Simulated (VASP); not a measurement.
# Zr (Im-3m) in VASP: settings compared, part 3 of 3

VASP 6.6.1.

**5. Electric field gradients, PBE (volume scaled by 0.95)**

The input, INCAR:

```
ALGO = Normal
EDIFF = 1E-8
ENCUT = 520
GGA = PE
ISIF = 2
ISMEAR = -1
LASPH = T
LCHARG = F
LEFG = T
LREAL = F
LWAVE = F
NBANDS = 12
NELM = 60
PREC = Accurate
SIGMA = 0.05
```

The input, KPOINTS:

```
k-points
0
Gamma
  16 16 16
```

The input, POSCAR:

```
Zr
1.0
   -1.7571350072      1.7571350072      1.7571350072
    1.7571350072     -1.7571350072      1.7571350072
    1.7571350072      1.7571350072     -1.7571350072
Zr
1
Direct
    0.0000000000      0.0000000000      0.0000000000
```

Potentials or basis: VASP PAW PBE potentials, release 64 (Zr_sv).

Launch:

```
$ cat potpaw_PBE.64/Zr_sv/POTCAR > POTCAR
$ mpirun -np 1 vasp_std > vasp.out
```

OUTCAR:

```text
EDIFF = 1E-8
   ENCUT = 520
   GGA = PE
   ISIF = 2
   ISMEAR = -1
   LASPH = T
   LREAL = F
   NELM = 60
   PREC = Accurate

 ion  position               nearest neighbor table
   1  0.000  0.000  0.000-

  LATTYP: Found a body centered cubic cell.
 ALAT       =     3.5142700144

  Lattice vectors:

 A1 = (  -1.7571350072,   1.7571350072,   1.7571350072)
 A2 = (   1.7571350072,  -1.7571350072,   1.7571350072)
 A3 = (   1.7571350072,   1.7571350072,  -1.7571350072)

Analysis of symmetry for initial positions (statically):
=====================================================================
 Subroutine PRICEL returns:
 Original cell was already a primitive cell.

 Routine SETGRP: Setting up the symmetry group for a
 body centered cubic supercell.

 Subroutine GETGRP returns: Found 48 space group operations
 (whereof 48 operations were pure point group operations)
 out of a pool of 48 trial point group operations.

The static configuration has the point symmetry O_h .

Analysis of symmetry for dynamics (positions and initial velocities):
=====================================================================
 Subroutine PRICEL returns:
 Original cell was already a primitive cell.

 Routine SETGRP: Setting up the symmetry group for a
 body centered cubic supercell.

 Subroutine GETGRP returns: Found 48 space group operations
 (whereof 48 operations were pure point group operations)
 out of a pool of 48 trial point group operations.

The dynamic configuration has the point symmetry O_h .

 Subroutine INISYM returns: Found 48 space group operations
 (whereof 48 operations are pure point group operations),
 and found     1 'primitive' translations

----------------------------------------------------------------------------------------

                                     Primitive cell

  volume of cell :      21.7008

  direct lattice vectors                    reciprocal lattice vectors
    -1.757135007  1.757135007  1.757135007     0.000000000  0.284554117  0.284554117
     1.757135007 -1.757135007  1.757135007     0.284554117  0.000000000  0.284554117
     1.757135007  1.757135007 -1.757135007     0.284554117  0.284554117  0.000000000

  length of vectors
     3.043447108  3.043447108  3.043447108     0.402420291  0.402420291  0.402420291

  position of ions in fractional coordinates (direct lattice)
     0.000000000  0.000000000  0.000000000

  ion indices of the primitive-cell ions
   primitive index   ion index
                 1           1

----------------------------------------------------------------------------------------

 KPOINTS: k-points

Automatic generation of k-mesh.
 Grid dimensions read from file:
 generate k-points for:   16   16   16

 Generating k-lattice:

  Cartesian coordinates                     Fractional coordinates (reciprocal lattice)
     0.000000000  0.017784632  0.017784632     0.062500000  0.000000000  0.000000000
     0.017784632  0.000000000  0.017784632     0.000000000  0.062500000  0.000000000
[... 66 lines left out ...]
   POTIM  = 0.5000    time-step for ionic-motion
   TEBEG  =    0.0;   TEEND  =   0.0 temperature during run
   PSTRESS=    0.0 pullay stress
   NELECT =      12.0000    total number of electrons
   NUPDOWN=      -1.0000    fix difference up-down
   EMIN   =  10.00;   EMAX   =-10.00  energy-range for DOS
   EFERMI =   0.00;   METHOD = LEGACY
   ISMEAR =    -1;   SIGMA  =   0.05  broadening in eV -4-tet -1-fermi 0-gaus
   EFERMI_NEDOS =   21; number of points for ismear=-14 and -15
   IALGO  =     38    algorithm
   IMIX   =      4    mixing-type and parameters
     AMIX     =   0.40;   BMIX     =  1.00
     AMIX_MAG =   1.60;   BMIX_MAG =  1.00
  volume/ion in A,a.u.               =      21.70       146.44
  Fermi-wavevector in a.u.,A,eV,Ry     =   1.343724  2.539270 24.566605  1.805595
  Thomas-Fermi vector in A             =   2.471775
   LORBIT       =      0    0 simple, 1 ext, 2 COOP (PROOUT), +10 PAW based schemes
   GGA     = PE    functional components
   LHFCALC =     F    Hartree Fock is set to
   AEXX    =    0.0000 exact exchange contribution
   IVDW    =     0    specifies the selected vdW correction
   LEPSILON=     F    determine dielectric tensor
   LRPA    =     F    only Hartree local field effects (RPA)
 non-spin polarized calculation
  energy-cutoff  :      520.00
  volume of cell :       21.70
 maximum number of plane-waves:       603
   NGX = 11   NGY = 11   NGZ = 11

 number of electron      12.0000000 magnetization

 Free energy of the ion-electron system (eV)
  ---------------------------------------------------
  ext. energy  EPLUGINS =         0.00000000
  ---------------------------------------------------
  free energy    TOTEN  =        -8.42583740 eV

  energy without entropy =       -8.41140292  energy(sigma->0) =       -8.41862016

 E-fermi :   9.4968     XC(G=0): -11.3992

 val. band max:        9.4903283803   @ k =   0.1250   0.1250   0.0625
 cond. band min:       9.5063232976   @ k =  -0.3750   0.3750   0.1250
 fundamental gap:      0.0159949173
 Fermi energy:         9.4967913890

 k-point     1 :       0.0000    0.0000    0.0000
  band No.  band energies     occupation
      1     -38.8507      2.00000
      2     -16.2524      2.00000
      3     -16.2524      2.00000
      4     -16.2524      2.00000
      5       4.0359      2.00000
      6      10.6648      0.00000
      7      10.6648      0.00000
      8      10.6648      0.00000
      9      13.3286      0.00000
     10      13.3286      0.00000
     11      22.1270      0.00000
     12      22.1270      0.00000
[... 331 lines left out ...]
 k-point    24 :       0.2500    0.1875   -0.0000
  band No.  band energies     occupation
      1     -38.6725      2.00000
      2     -17.1970      2.00000
      3     -16.6406      2.00000
      4     -16.3567      2.00000
      5       7.2710      2.00000
      6       8.9234      1.99998
      7       9.5536      0.48622
      8      12.7852      0.00000
      9      14.0892      0.00000
     10      15.6022      0.00000
     11      21.2537      0.00000
     12      22.9078      0.00000

 [... further k-points ...]
[... 5 lines left out ...]
  --------------------------------------------------------------------------------------
  -------------------------------------------------------------------------------------
  Total        0.6657332      0.6657332      0.6657332      0.0000000      0.0000000      0.0000000
  in kB       49.1513462     49.1513462     49.1513462      0.0000000      0.0000000      0.0000000
  external PRESSURE =      49.1513462 kB  Pullay stress =       0.0000000 kB

 VOLUME and BASIS-vectors are now :
 -----------------------------------------------------------------------------
  energy-cutoff  :      520.00
  volume of cell :       21.70
      direct lattice vectors                 reciprocal lattice vectors
    -1.757135007  1.757135007  1.757135007     0.000000000  0.284554117  0.284554117
     1.757135007 -1.757135007  1.757135007     0.284554117  0.000000000  0.284554117
     1.757135007  1.757135007 -1.757135007     0.284554117  0.284554117  0.000000000

 POSITION                                       TOTAL-FORCE (eV/Angst)
 -----------------------------------------------------------------------------------
      0.00000      0.00000      0.00000        -0.000000      0.000000      0.000000
 -----------------------------------------------------------------------------------
    total drift:                                0.000000      0.000000      0.000000

  FREE ENERGIE OF THE ION-ELECTRON SYSTEM (eV)
  ---------------------------------------------------
  free  energy   TOTEN  =        -8.4258374049 eV

  energy  without entropy=       -8.4114029237  energy(sigma->0) =       -8.41862016

 Electric field gradients (V/A^2)
---------------------------------------------------------------------
 ion       V_xx      V_yy      V_zz      V_xy      V_xz      V_yz
---------------------------------------------------------------------
   1      -0.000     0.000    -0.000    -0.000    -0.000    -0.000
---------------------------------------------------------------------

 Electric field gradients after diagonalization (V/A^2)
 (convention: |V_zz| > |V_xx| > |V_yy|)
----------------------------------------------------------------------
 ion       V_xx      V_yy      V_zz     asymmetry (V_yy - V_xx)/ V_zz
----------------------------------------------------------------------
   1       0.000     0.000    -0.000       0.000
----------------------------------------------------------------------

           NMR quadrupolar parameters

 Cq : quadrupolar parameter    Cq=e*Q*V_zz/h
 eta: asymmetry parameters     (V_yy - V_xx)/ V_zz
 Q  : nuclear electric quadrupole moment in mb (millibarn)
----------------------------------------------------------------------
 ion       Cq(MHz)       eta       Q (mb)
----------------------------------------------------------------------
   1      -0.000       0.000       1.000
----------------------------------------------------------------------
```

OSZICAR:

```text
N       E                     dE             d eps       ncg     rms          rms(c)
DAV:   1     0.887176877972E+02    0.88718E+02   -0.70205E+03  3488   0.101E+03
DAV:   2    -0.556396511617E+01   -0.94282E+02   -0.91631E+02  4056   0.274E+02
DAV:   3    -0.864874350094E+01   -0.30848E+01   -0.30378E+01  5112   0.419E+01
DAV:   4    -0.871017660489E+01   -0.61433E-01   -0.61391E-01  3992   0.584E+00
DAV:   5    -0.871191910595E+01   -0.17425E-02   -0.17425E-02  4988   0.709E-01    0.116E+01
DAV:   6    -0.846442741107E+01    0.24749E+00   -0.33896E-01  3808   0.543E+00    0.484E+00
DAV:   7    -0.842256380936E+01    0.41864E-01   -0.17748E-01  4328   0.377E+00    0.683E-01
DAV:   8    -0.842583853028E+01   -0.32747E-02   -0.10927E-02  4040   0.121E+00    0.697E-02
DAV:   9    -0.842584575179E+01   -0.72215E-05   -0.37560E-04  4460   0.158E-01    0.263E-02
DAV:  10    -0.842584266257E+01    0.30892E-05   -0.13647E-05  4052   0.374E-02    0.882E-03
DAV:  11    -0.842583763809E+01    0.50245E-05   -0.24328E-06  5076   0.142E-02    0.305E-03
DAV:  12    -0.842583742542E+01    0.21267E-06   -0.26452E-08  4160   0.180E-03    0.159E-03
DAV:  13    -0.842583740809E+01    0.17332E-07   -0.10351E-08  2728   0.136E-03    0.678E-05
DAV:  14    -0.842583740491E+01    0.31735E-08   -0.26767E-10  2016   0.141E-04
   1 F= -.84258374E+01 E0= -.84186202E+01  d E =-.144345E-01
```

It took 34 s on 1 thread of Intel Xeon Platinum 8375C at 2.90GHz (Ice Lake), shared host; peak memory 0.16 GiB.

What came out:

* Free energy: -8.4258 eV
* Pressure: 4.9 GPa
* Band gap on the k mesh: zero (band 6 reaches 10.66 eV, above the bottom of band 7 at 8.71 eV)

Caveat: without QUAD_EFG the Cq values of the log hold for a quadrupole moment of 1 mb, not for the nuclei.

**6. Electric field gradients, PBE (volume scaled by 0.95)**

The input, INCAR:

```
SYSTEM = Zr
ALGO = Normal ; EDIFF = 1E-8
ENCUT = 520 ; GGA = PE
ISIF = 2 ; ISMEAR = -1
LASPH = .True. ; LCHARG = .False.
LEFG = .True. ; LREAL = .False.
LWAVE = .False. ; NBANDS = 12
NELM = 80 ; PREC = Accurate
SIGMA = 0.05
```

The input, KPOINTS:

```
k-points
0
Gamma
  16 16 16
  0 0 0
```

POSCAR is that of step 5.

Potentials or basis: VASP PAW PBE potentials, release 64 (Zr_sv).

Launch:

```
$ cat potpaw_PBE.64/Zr_sv/POTCAR > POTCAR
$ mpirun -np 1 vasp_std > vasp.out
```

OUTCAR:

```text
SYSTEM = Zr
   EDIFF = 1E-8
   ENCUT = 520
   GGA = PE
   ISIF = 2
   ISMEAR = -1
   LASPH = .True.
   LREAL = .False.
   NELM = 80
   PREC = Accurate

 ion  position               nearest neighbor table
   1  0.000  0.000  0.000-

  LATTYP: Found a body centered cubic cell.
 ALAT       =     3.5142700144

  Lattice vectors:

 A1 = (  -1.7571350072,   1.7571350072,   1.7571350072)
 A2 = (   1.7571350072,  -1.7571350072,   1.7571350072)
 A3 = (   1.7571350072,   1.7571350072,  -1.7571350072)

Analysis of symmetry for initial positions (statically):
=====================================================================
 Subroutine PRICEL returns:
 Original cell was already a primitive cell.

 Routine SETGRP: Setting up the symmetry group for a
 body centered cubic supercell.

 Subroutine GETGRP returns: Found 48 space group operations
 (whereof 48 operations were pure point group operations)
[... 539 lines left out ...]

 VOLUME and BASIS-vectors are now :
 -----------------------------------------------------------------------------
  energy-cutoff  :      520.00
  volume of cell :       21.70
      direct lattice vectors                 reciprocal lattice vectors
    -1.757135007  1.757135007  1.757135007     0.000000000  0.284554117  0.284554117
     1.757135007 -1.757135007  1.757135007     0.284554117  0.000000000  0.284554117
     1.757135007  1.757135007 -1.757135007     0.284554117  0.284554117  0.000000000

 POSITION                                       TOTAL-FORCE (eV/Angst)
 -----------------------------------------------------------------------------------
      0.00000      0.00000      0.00000        -0.000000      0.000000      0.000000
 -----------------------------------------------------------------------------------
    total drift:                                0.000000      0.000000      0.000000

  FREE ENERGIE OF THE ION-ELECTRON SYSTEM (eV)
  ---------------------------------------------------
  free  energy   TOTEN  =        -8.4258374049 eV

  energy  without entropy=       -8.4114029237  energy(sigma->0) =       -8.41862016

 Electric field gradients (V/A^2)
---------------------------------------------------------------------
 ion       V_xx      V_yy      V_zz      V_xy      V_xz      V_yz
---------------------------------------------------------------------
   1      -0.000     0.000    -0.000    -0.000    -0.000    -0.000
---------------------------------------------------------------------

 Electric field gradients after diagonalization (V/A^2)
 (convention: |V_zz| > |V_xx| > |V_yy|)
----------------------------------------------------------------------
 ion       V_xx      V_yy      V_zz     asymmetry (V_yy - V_xx)/ V_zz
----------------------------------------------------------------------
   1       0.000     0.000    -0.000       0.000
----------------------------------------------------------------------

           NMR quadrupolar parameters

 Cq : quadrupolar parameter    Cq=e*Q*V_zz/h
 eta: asymmetry parameters     (V_yy - V_xx)/ V_zz
 Q  : nuclear electric quadrupole moment in mb (millibarn)
----------------------------------------------------------------------
 ion       Cq(MHz)       eta       Q (mb)
----------------------------------------------------------------------
   1      -0.000       0.000       1.000
----------------------------------------------------------------------
```

stdout:

```text
POSCAR found type information on POSCAR Zr
 POSCAR found :  1 types and       1 ions
 scaLAPACK will be used
 LDA part: xc-table for (Slater+PW92), standard interpolation
 POSCAR, INCAR and KPOINTS ok, starting setup
 FFT: planning ... GRIDC
 FFT: planning ... GRID_SOFT
 FFT: planning ... GRID
 WAVECAR not read
 entering main loop
ion   1
```

It took 40 s on 1 thread of Intel Xeon Platinum 8375C at 2.90GHz (Ice Lake), shared host; peak memory 0.16 GiB.

What came out:

```yaml
Free_energy: -8.4258 eV
Pressure: 4.9 GPa
Band_gap_on_the_k_mesh: zero (band 6 reaches 10.66 eV, above the bottom of band 7 at 8.71 eV)
```

Levels at points of the mesh, in eV from the Fermi level:
```
           k point  band 3  band 4  band 5  band 6  band 7  band 8  band 9  band 10
(0.00, 0.00, 0.00)  -25.75  -25.75   -5.46    1.17    1.17    1.17    3.83     3.83
(0.50, 0.00, 0.00)  -26.13  -25.76   -2.97   -0.78    1.92    3.86    4.58     6.86
(0.50, 0.50, 0.50)  -26.57  -26.57   -2.82   -2.82    6.11    6.11    6.11     7.96
```

Caveat: without QUAD_EFG the Cq values of the log hold for a quadrupole moment of 1 mb, not for the nuclei.

**7. Overview**

| level | potentials or basis | cell | gap on the mesh (eV) | pressure (GPa) |
| --- | --- | --- | --- | --- |
| LDA | VASP PAW LDA potentials, release 64 (Zr_sv) | a = 3.096 Å, angles 109.5°, 1 atom | none | -6.7 |
| PBEsol | VASP PAW PBE potentials, release 64 (Zr_sv) | a = 3.096 Å, angles 109.5°, 1 atom | none | -3.8 |
| r2SCAN | VASP PAW PBE potentials, release 64 (Zr_sv) | a = 3.096 Å, angles 109.5°, 1 atom | none | 0.6 |
| PBE | VASP PAW PBE potentials, release 64 (Zr_sv) | a = 3.043 Å, angles 109.5°, 1 atom | none | 4.9 |

Alike in all rows: task electric field gradients; no spin polarisation; k mesh 16 × 16 × 16; cutoff (eV) 520; smearing fermi-dirac 0.05 eV.

Caveats: the PAW data sets were made with another functional, which shifts forces and pressure a little (some runs).

Absolute energies hang on the potentials; compare differences alone.
